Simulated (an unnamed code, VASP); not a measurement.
## MoSe2: VASP beside the unnamed code

Contents of INCAR:

```
SYSTEM = MoSe2
PREC = Accurate
ENCUT = 400
EDIFF = 1E-6
ISMEAR = 0
SIGMA = 0.5
LREAL = .FALSE.
LASPH = .TRUE.
NELM = 120
ALGO = Normal
ISIF = 2
LWAVE = .FALSE.
LCHARG = .FALSE.
LDIPOL = .TRUE.
IDIPOL = 3
DIPOL = 0.5 0.5 0.500
GGA = PS
NBANDS = 49
GGA_COMPAT = .FALSE.
NELMDL = -8
```

The input KPOINTS:

```
regular mesh
0
G
  9 9 1
  0 0 0
```

Contents of POSCAR:

```
MoSe2
1.0
    3.2693322436      0.0000000000      0.0000000000
   -1.6346661218      2.8313247764      0.0000000000
    0.0000000000      0.0000000000     31.4378149134
Se Mo
6 3
Direct
    0.6666666667      0.3333333333      0.2385661987
    0.6666666667      0.3333333333      0.3444455589
    0.3333333333      0.6666666667      0.4470603199
    0.3333333333      0.6666666667      0.5529396801
    0.6666666667      0.3333333333      0.6555544411
    0.6666666667      0.3333333333      0.7614338013
    0.3333333333      0.6666666667      0.2915058788
    0.6666666667      0.3333333333      0.5000000000
    0.3333333333      0.6666666667      0.7084941212
```

Input for the unnamed code:

```yaml
crystal:
  lattice:
    - [3.2693322436, 0.0, 0.0]
    - [-1.6346661218, 2.8313247764, 0.0]
    - [0.0, 0.0, 31.4378149134]
  atoms:
    - { symbol: Se, position: [0.6666666667, 0.3333333333, 0.2385661987] }
    - { symbol: Mo, position: [0.3333333333, 0.6666666667, 0.2915058788] }
    - { symbol: Se, position: [0.6666666667, 0.3333333333, 0.3444455589] }
    - { symbol: Se, position: [0.3333333333, 0.6666666667, 0.4470603199] }
    - { symbol: Mo, position: [0.6666666667, 0.3333333333, 0.5] }
    - { symbol: Se, position: [0.3333333333, 0.6666666667, 0.5529396801] }
    - { symbol: Se, position: [0.6666666667, 0.3333333333, 0.6555544411] }
    - { symbol: Mo, position: [0.3333333333, 0.6666666667, 0.7084941212] }
    - { symbol: Se, position: [0.6666666667, 0.3333333333, 0.7614338013] }
basis:
  ecutwfc: 420
kpoints:
  mp_grid: { grid: [9, 9, 1] }
hamiltonian:
  xc: pbesol
scf:
  occupations: { method: gaussian, width: 0.5 }
output:
  forces: true
  stress: true
  eigenvalues: true
efield:
  axis: 3
  dipole_correction: true
  ramp_width: 0.04
```

Alike in both runs: task single point; functional PBEsol; k mesh 9 × 9 × 1; occupations gaussian, width 0.5 eV; no spin polarisation.

|  | VASP | unnamed code |
| --- | --- | --- |
| version | VASP 6.6.1 | unnamed code |
| potentials or method | VASP PAW PBE potentials, release 64 (Se, Mo_sv) | scalar-relativistic, plane waves, PAW |
| plane-wave cutoff (eV) | 400 | 420 |
| valence electrons in the cell | 78 | 138 |

|  | VASP | unnamed code | unnamed code less VASP |
| --- | --- | --- | --- |
| gap on the k mesh at the Fermi level (eV) | 1.16 | 1.17 | +0.003 |
| least direct gap on the mesh (eV) | 1.52 | 1.52 | -0.001 |
| rms of the force components (eV/Å) | 0.024 | 0.013 | -0.0112 |

VASP's potentials were made for PBE, not for PBEsol. VASP's potentials hold 78 valence electrons a cell and the unnamed code's 138, so a difference there can come from the potentials and not from the codes.

Time and hardware:

- unnamed code: 10 s of wall time on 2 threads of an Intel Xeon 6975P-C (Granite Rapids), started by `dft run input.yaml --threads 2 --pin off --max-ram 5120MiB --backend cpu --events-out ev --progress --plain --runs-dir out`.

Each time is that of a single run on a shared host, so it is rough. A run may also have computed things that aren't shown. The unnamed code was a development build. These times show the scale of the cost.
